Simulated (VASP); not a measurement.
Set up this calculation in VASP 6.6.1, as the native input.

```
Task                   : single point
Functional             : PBE
Potentials or basis    : VASP PAW PBE potentials, release 64 (Al, Co)
Cutoff                 : 520 eV
k mesh                 : 24 × 24 × 24
Occupations            : gaussian, width 0.15 eV
Spin                   : no spin polarisation
Dipole correction      : no
Further INCAR settings : ALGO = Fast; EDIFF = 1e-06; NBANDS = 13
```

The structure of AlCo lies in POSCAR:

```
AlCo
1.0
    2.5408841081      0.0000000000      0.0000000000
    0.0000000000      2.5408841081      0.0000000000
    0.0000000000      0.0000000000      3.5928101288
Al Co
1 1
Direct
    0.0000000000      0.0000000000      0.0000000000
    0.5000000000      0.5000000000      0.5000000000
```

This cell differs from its parent crystal: ratio of the length along z to the lengths across it x 1.414, volume and fractional coordinates fixed.

These files were run (other wordings do the same):

INCAR

```
ALGO = Fast
EDIFF = 1E-6
ENCUT = 520
GGA = PE
ISIF = 2
ISMEAR = 0
LASPH = True
LCHARG = False
LREAL = False
LWAVE = False
NBANDS = 13
NELM = 100
PREC = Accurate
SIGMA = 0.15
```

KPOINTS

```
k-points
0
Gamma
  24 24 24
```

Potentials or basis: VASP PAW PBE potentials, release 64 (Al, Co).

Command:

```sh
$ cat potpaw_PBE.64/Al/POTCAR potpaw_PBE.64/Co/POTCAR > POTCAR
$ mpirun -np 1 vasp_std > vasp.out
```

It gave:

| Property | Result |
| --- | --- |
| Pressure | 6.6 GPa |
| Band gap on the k mesh | zero (bands 6 and 7 overlap by 3.03 eV) |

Caveat: the stress differs along the axes, from -13 to 16 GPa; the run has no spin polarisation.

Wall time 4 min on 1 thread of Intel(R) Xeon(R) Platinum 8559C (Emerald Rapids), on a shared host, peak memory 0.46 GiB.
